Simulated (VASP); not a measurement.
# Cu (I4/mmm) in VASP: single point with LDA

Aim: the single point of Cu with LDA.

Program: VASP 6.6.1. These are calculated values, not measurements. Logs are shortened: lines on timing, memory, paths and dates and some standing lists are left out, and cuts for length are marked.

## 1. The cell of the first run

Symmetry: I4/mmm, No. 139, tetragonal system. Conventional cell: a = 2.962 Å, b = 2.962 Å, c = 2.649 Å, α = 90.00°, β = 90.00°, γ = 90.00°. Cu (site symmetry 4/mmm) has 14 Cu at 2.48 to 2.96 Å within 3.3 Å.

## 2. Single point, LDA

INCAR

```
PREC = Accurate
ENCUT = 820
EDIFF = 1E-6
ISMEAR = 0
SIGMA = 0.15
LREAL = F
LASPH = T
NELM = 120
ALGO = Normal
ISIF = 2
LWAVE = F
LCHARG = T
LELF = T
LVHAR = T
NBANDS = 16
GGA_COMPAT = F
```

KPOINTS

```
regular mesh
0
Gamma
  22 22 22
```

POSCAR

```
Cu
1.0
   -1.4809000000      1.4809000000      1.3243000000
    1.4809000000     -1.4809000000      1.3243000000
    1.4809000000      1.4809000000     -1.3243000000
Cu
1
Direct
    0.0000000000      0.0000000000      0.0000000000
```

Potentials or basis: VASP PAW LDA potentials, release 64 (Cu_sv_GW).

Run with:

```console
$ cat potpaw_LDA.64/Cu_sv_GW/POTCAR > POTCAR
$ mpirun -np 1 vasp_std > vasp.out
```

OUTCAR:

```text
PREC = Accurate
   ENCUT = 820
   EDIFF = 1E-6
   ISMEAR = 0
   LREAL = F
   LASPH = T
   NELM = 120
   ISIF = 2

 ion  position               nearest neighbor table
   1  0.000  0.000  0.000-

  LATTYP: Found a body centered tetragonal cell.
 ALAT       =     2.9618000000
 C/A-ratio  =     0.8942534945

  Lattice vectors:

 A1 = (  -1.4809000000,   1.4809000000,   1.3243000000)
 A2 = (   1.4809000000,  -1.4809000000,   1.3243000000)
 A3 = (   1.4809000000,   1.4809000000,  -1.3243000000)

Analysis of symmetry for initial positions (statically):
=====================================================================
 Subroutine PRICEL returns:
 Original cell was already a primitive cell.

 Routine SETGRP: Setting up the symmetry group for a
 body centered tetragonal supercell.

 Subroutine GETGRP returns: Found 16 space group operations
 (whereof 16 operations were pure point group operations)
 out of a pool of 16 trial point group operations.

The static configuration has the point symmetry D_4h.

Analysis of symmetry for dynamics (positions and initial velocities):
=====================================================================
 Subroutine PRICEL returns:
 Original cell was already a primitive cell.

 Routine SETGRP: Setting up the symmetry group for a
 body centered tetragonal supercell.

 Subroutine GETGRP returns: Found 16 space group operations
 (whereof 16 operations were pure point group operations)
 out of a pool of 16 trial point group operations.

The dynamic configuration has the point symmetry D_4h.

 Subroutine INISYM returns: Found 16 space group operations
 (whereof 16 operations are pure point group operations),
 and found     1 'primitive' translations

----------------------------------------------------------------------------------------

                                     Primitive cell

  volume of cell :      11.6171

  direct lattice vectors                    reciprocal lattice vectors
    -1.480900000  1.480900000  1.324300000     0.000000000  0.337632521  0.377557955
     1.480900000 -1.480900000  1.324300000     0.337632521  0.000000000  0.377557955
     1.480900000  1.480900000 -1.324300000     0.337632521  0.337632521  0.000000000

  length of vectors
     2.477882182  2.477882182  2.477882182     0.506503434  0.506503434  0.477484490

  position of ions in fractional coordinates (direct lattice)
     0.000000000  0.000000000  0.000000000

[... 73 lines left out ...]
   ENCUT  =  820.0 eV  60.27 Ry    7.76 a.u.   5.79  5.79  5.79*2*pi/ulx,y,z
   NELM   =    120;   NELMIN=  2; NELMDL= -5     # of ELM steps
   EDIFF  = 0.1E-05   stopping-criterion for ELM
   LREAL  =      F    real-space projection
   EDIFFG = 0.1E-04   stopping-criterion for IOM
   NSW    =      0    number of steps for IOM
   IBRION =     -1    ionic relax: 0-MD 1-quasi-New 2-CG
   NFREE  =      0    steps in history (QN), initial steepest desc. (CG)
   ISIF   =      2    stress and relaxation
   ISYM   =      2    0-nonsym 1-usesym 2-fastsym
   POTIM  = 0.5000    time-step for ionic-motion
   TEBEG  =    0.0;   TEEND  =   0.0 temperature during run
   PSTRESS=    0.0 pullay stress
   NELECT =      19.0000    total number of electrons
   NUPDOWN=      -1.0000    fix difference up-down
   EMIN   =  10.00;   EMAX   =-10.00  energy-range for DOS
   EFERMI =   0.00;   METHOD = LEGACY
   ISMEAR =     0;   SIGMA  =   0.15  broadening in eV -4-tet -1-fermi 0-gaus
   EFERMI_NEDOS =   21; number of points for ismear=-14 and -15
   IALGO  =     38    algorithm
   IMIX   =      4    mixing-type and parameters
     AMIX     =   0.40;   BMIX     =  1.00
     AMIX_MAG =   1.60;   BMIX_MAG =  1.00
  volume/ion in A,a.u.               =      11.62        78.40
  Fermi-wavevector in a.u.,A,eV,Ry     =   1.928828  3.644956 50.618789  3.720376
  Thomas-Fermi vector in A             =   2.961424
   LORBIT       =      0    0 simple, 1 ext, 2 COOP (PROOUT), +10 PAW based schemes
   GGA     = CA    functional components
   LHFCALC =     F    Hartree Fock is set to
   AEXX    =    0.0000 exact exchange contribution
   IVDW    =     0    specifies the selected vdW correction
   LEPSILON=     F    determine dielectric tensor
   LRPA    =     F    only Hartree local field effects (RPA)
 non-spin polarized calculation
 Gauss-broadening in eV      SIGMA  =   0.15
  energy-cutoff  :      820.00
  volume of cell :       11.62
 maximum number of plane-waves:       634
   NGX = 11   NGY = 11   NGZ = 11

 number of electron      19.0000003 magnetization

 Free energy of the ion-electron system (eV)
  ---------------------------------------------------
  ext. energy  EPLUGINS =         0.00000000
  ---------------------------------------------------
  free energy    TOTEN  =        -4.80151365 eV

  energy without entropy =       -4.79683419  energy(sigma->0) =       -4.79917392

 E-fermi :   7.4103     XC(G=0): -13.9274

 val. band max:        7.4082037715   @ k =  -0.2273  -0.2727   0.0455
 cond. band min:       7.4129376532   @ k =  -0.2727   0.3636   0.2727
 fundamental gap:      0.0047338816
 Fermi energy:         7.4103348217

 k-point     1 :       0.0000    0.0000    0.0000
  band No.  band energies     occupation
      1    -104.1492      2.00000
      2     -62.0480      2.00000
      3     -62.0372      2.00000
      4     -62.0372      2.00000
      5      -2.1292      2.00000
      6       3.9270      2.00000
[... 433 lines left out ...]
      3     -62.0813      2.00000
      4     -62.0490      2.00000
      5       2.2250      2.00000
      6       3.3599      2.00000
[... 8 lines left out ...]
     15      31.7478      0.00000
     16      40.8403      0.00000

 [... further k-points ...]

------------------------ aborting loop because EDIFF is reached ----------------------------------------

  FORCE on cell =-STRESS in cart. coord.  units (eV):
  Direction    XX          YY          ZZ          XY          YZ          ZX
  --------------------------------------------------------------------------------------
  -------------------------------------------------------------------------------------
  Total       -0.7470788     -0.7470788     -0.6938129      0.0000000      0.0000000     -0.0000000
  in kB     -103.0336640   -103.0336640    -95.6874738      0.0000000      0.0000000     -0.0000000
  external PRESSURE =    -100.5849339 kB  Pullay stress =       0.0000000 kB

 VOLUME and BASIS-vectors are now :
 -----------------------------------------------------------------------------
  energy-cutoff  :      820.00
  volume of cell :       11.62
      direct lattice vectors                 reciprocal lattice vectors
    -1.480900000  1.480900000  1.324300000     0.000000000  0.337632521  0.377557955
     1.480900000 -1.480900000  1.324300000     0.337632521  0.000000000  0.377557955
     1.480900000  1.480900000 -1.324300000     0.337632521  0.337632521  0.000000000

 POSITION                                       TOTAL-FORCE (eV/Angst)
 -----------------------------------------------------------------------------------
      0.00000      0.00000      0.00000         0.000000      0.000000      0.000000
 -----------------------------------------------------------------------------------
    total drift:                               -0.000000      0.000000      0.000000

  FREE ENERGIE OF THE ION-ELECTRON SYSTEM (eV)
  ---------------------------------------------------
  free  energy   TOTEN  =        -4.8015136465 eV

  energy  without entropy=       -4.7968341912  energy(sigma->0) =       -4.79917392
```

stdout:

```text
POSCAR found type information on POSCAR Cu
 POSCAR found :  1 types and       1 ions
 scaLAPACK will be used
 LDA part: xc-table for (Slater(with rela. corr.)+CA(PZ))
 , standard interpolation
 POSCAR, INCAR and KPOINTS ok, starting setup
 FFT: planning ... GRIDC
 FFT: planning ... GRID_SOFT
 FFT: planning ... GRID
 WAVECAR not read
 entering main loop
```

Run time: 4.5 min. Hardware: 1 thread of AMD EPYC 7R43 (Zen 3), shared host; peak memory 0.41 GiB.

Results:

| Quantity | Value |
| --- | --- |
| Free energy | -4.8015 eV |
| Pressure | -10.1 GPa |
| Band gap on the k mesh | zero (an odd number of electrons rules out a gap without spin polarisation) |

Levels at points of the mesh, in eV from the Fermi level:
```tsv
k point	band 6	band 7	band 8	band 9	band 10	band 11	band 12	band 13	band 14	band 15
(0.00, 0.00, 0.00)	-3.48	-3.00	-3.00	-2.45	-1.93	23.74	23.74	27.26	27.50	28.01
(0.50, 0.00, 0.00)	-4.10	-2.20	-1.77	-1.39	-0.34	4.87	16.60	16.73	20.78	23.69
(0.50, 0.50, 0.00)	-3.53	-2.54	-2.14	-1.43	-1.20	3.61	19.77	19.98	23.54	26.26
(0.50, 0.50, 0.50)	-4.74	-1.58	-1.58	-1.47	6.80	6.80	11.20	12.77	13.30	17.77
```

Caveat: the cell stands under tension.
